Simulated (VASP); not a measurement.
Wanted: the native input for a VASP 6.6.1 run.

```yaml
Task: single point
Functional: r2SCAN
Potentials_or_basis: VASP PAW PBE potentials, release 64 (Ti_sv, Al)
Cutoff: 520 eV
k_mesh: 24 × 24 × 12
Occupations: gaussian, width 0.15 eV
Spin: no spin polarisation
Dipole_correction: no
Further_INCAR_settings: ALGO = Normal; EDIFF = 1e-06; NBANDS = 14
```

TiAl:

```xyz
2
Lattice="2.7776 0.0000 0.0000 -1.3888 2.4055 0.0000 0.0000 0.0000 4.9850" Properties=species:S:1:pos:R:3 pbc="T T T"
Ti    0.0000    0.0000    0.0000
Al    0.0000    1.6036    2.4925
```

This cell differs from its parent crystal: ratio of the length along z to the lengths across it x 1.1, volume and fractional coordinates fixed.

The input as run:

POSCAR

```
TiAl
1.0
    2.7776009532      0.0000000000      0.0000000000
   -1.3888004766      2.4054729871      0.0000000000
    0.0000000000      0.0000000000      4.9849757086
Ti Al
1 1
Direct
    0.0000000000      0.0000000000      0.0000000000
    0.3333333333      0.6666666667      0.5000000000
```

INCAR.step1

```
ALGO = Normal ; EDIFF = 1E-4
ENCUT = 520 ; GGA = PE
ISMEAR = 0 ; LASPH = True
LCHARG = False ; LREAL = False
LWAVE = True ; NBANDS = 14
NELM = 100 ; PREC = Accurate
SIGMA = 0.15
```

INCAR.step2

```
ALGO = Normal ; EDIFF = 1E-6
ENCUT = 520 ; ISIF = 2
ISMEAR = 0 ; ISTART = 1
LASPH = True ; LCHARG = False
LMIXTAU = True ; LREAL = False
LWAVE = False ; METAGGA = R2SCAN
NBANDS = 14 ; NELM = 100
PREC = Accurate ; SIGMA = 0.15
```

KPOINTS

```
k-points
0
Gamma
  24 24 12
```

Potentials or basis: VASP PAW PBE potentials, release 64 (Ti_sv, Al).

The run is started by

```sh
$ cat potpaw_PBE.64/Ti_sv/POTCAR potpaw_PBE.64/Al/POTCAR > POTCAR
$ cp INCAR.step1 INCAR
$ mpirun -np 1 vasp_std > vasp.out
$ cp INCAR.step2 INCAR
$ mpirun -np 1 vasp_std > vasp.out
```

Results of the run:

* Pressure: -1.1 GPa
* Band gap on the k mesh: zero (an odd number of electrons rules out a gap without spin polarisation)

Caveat: the stress differs along the axes, from -13 to 5 GPa; the PAW data sets were made with another functional, which shifts forces and pressure a little.

It took 14 min on 1 thread of Intel Xeon 8259CL (shared host), peak memory 0.34 GiB.
